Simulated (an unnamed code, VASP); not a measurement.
**Ba2TeSe: VASP beside the unnamed code**

```
Se Te Ba
1.0
     2.37248    1.36975    7.77838
    -2.37248    1.36975    7.77838
     0.00000   -2.73950    7.77838
Se Te Ba
1 1 2
Direct
  0.00000 0.00000 0.00000
  0.50000 0.50000 0.50000
  0.25480 0.25480 0.25480
  0.74520 0.74520 0.74520
```

Alike in both runs: task single point; functional PBE; k mesh 6 × 6 × 6; no spin polarisation.

|  | VASP | unnamed code |
| --- | --- | --- |
| version | VASP 6.6.1 | unnamed code |
| potentials or method | VASP PAW PBE potentials, release 64 (Se, Te, Ba_sv) | plane waves, PAW |
| plane-wave cutoff (eV) | 520 | 420 |
| occupations | gaussian, width 0.01 eV | fixed |
| valence electrons in the cell | 32 | 52 |

|  | VASP | unnamed code | unnamed code less VASP |
| --- | --- | --- | --- |
| gap on the k mesh at the Fermi level (eV) | 1.50 | 1.60 | +0.091 |
| pressure (GPa) | 2.7 | 2.3 | -0.47 |
| rms of the force components (eV/Å) | 0.013 | 0.014 | +0.0014 |

Atom by atom the forces differ by 0.001 eV/Å (rms over components). VASP's potentials hold 32 valence electrons a cell and the unnamed code's 52, so a difference there can come from the potentials and not from the codes.

Neither program's run includes spin-orbit coupling.

How long it took:

- unnamed code: 4.8 s of wall time on 2 threads of an Arm Neoverse V1, started by `dft run input.yaml --threads 2 --pin off --max-ram 2764MiB --backend cpu --events-out ev --progress --plain --runs-dir out`.

Each time is that of a single run on a shared host, so it is rough. A time includes anything else that the run computed. The unnamed code was a development build.
